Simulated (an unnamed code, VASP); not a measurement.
**Rb in VASP and in the unnamed code**

```xyz
1
Lattice="4.1438 0.0000 0.0000 0.0000 4.1438 0.0000 0.0000 0.0000 4.1438" Properties=species:S:1:pos:R:3 pbc="T T T"
Rb    0.0000    0.0000    0.0000
```

Change from the starting cell: volume scaled by 0.85, LAPW.

Alike in both runs: task single point; functional LDA; k mesh 10 × 10 × 10; occupations fermi-dirac, width 0.05 eV; no spin polarisation.

|  | VASP | unnamed code |
| --- | --- | --- |
| version | VASP 6.6.1 | unnamed code |
| potentials or method | VASP PAW LDA potentials, release 64 (Rb_sv), cutoff 520 eV | all-electron LAPW, scalar-relativistic |

|  | VASP | unnamed code | unnamed code less VASP |
| --- | --- | --- | --- |
| pressure (GPa) | 0.7 | 0.7 | 0.00 |

LDA's correlation is that of Perdew and Zunger in VASP and of Perdew and Wang (1992) in the unnamed code. The unnamed code ran all-electron here, and VASP with PAW potentials.

Cost of the runs:

|  | VASP | unnamed code |
| --- | --- | --- |
| wall time | not given | 3.6 s |
| run on | 1 core | 1 thread |
| processor | Intel Xeon 6975P-C (Granite Rapids) | Arm Neoverse V1 |
| launch command | `mpirun -np 1 vasp_std > vasp.out` | `dft run input.yaml --threads 1 --pin off --max-ram 2048MiB --backend cpu --events-out ev --progress --plain --runs-dir out` |

Each run was timed once on a host shared with other jobs, which can slow it. A time includes anything else that the run computed. The unnamed code was a development build. These times show the scale of the cost.
